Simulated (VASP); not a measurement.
Input of a VASP 6.6.1 run:

File INCAR:

```
SYSTEM = As
ALGO = Normal ; EDIFF = 1E-6
ENCUT = 510 ; GGA = PE
GGA_COMPAT = .FALSE. ; ISIF = 2
ISMEAR = 0 ; IVDW = 12
LASPH = .TRUE. ; LCHARG = .FALSE.
LREAL = .FALSE. ; LWAVE = .FALSE.
NBANDS = 22 ; NELM = 120
PREC = Accurate ; SIGMA = 0.1
```

File KPOINTS:

```
k-points
0
G
  15 15 15
  0 0 0
```

File POSCAR:

```
As
1.0
    1.8807968987      1.0858785957      3.5140619945
   -1.8807968987      1.0858785957      3.5140619945
    0.0000000000     -2.1717571915      3.5140619945
As
2
Direct
    0.7716592349      0.7716592349      0.7716592349
    0.2283407651      0.2283407651      0.2283407651
```

Potentials or basis: VASP PAW PBE potentials, release 64 (As_d).

Command:

```sh
$ cat potpaw_PBE.64/As_d/POTCAR > POTCAR
$ mpirun -np 1 vasp_std > vasp.out
```

(1) What does it give for the largest force?

(2) Predict the band gap on the k mesh.

(3) What does it give for the dispersion energy per atom?

(4) What does it give for the pressure?

## Answers

(1) 0.008 eV/Å.

(2) zero (bands 15 and 16 overlap by 0.39 eV).

(3) -0.420 eV.

(4) -0.6 GPa.

Timing: the PBE+D3(BJ) single point behind this (2 atoms in its input) took 2 min (wall time) on one MPI rank of Intel Xeon 6975P-C (Granite Rapids). The host was shared with other jobs.
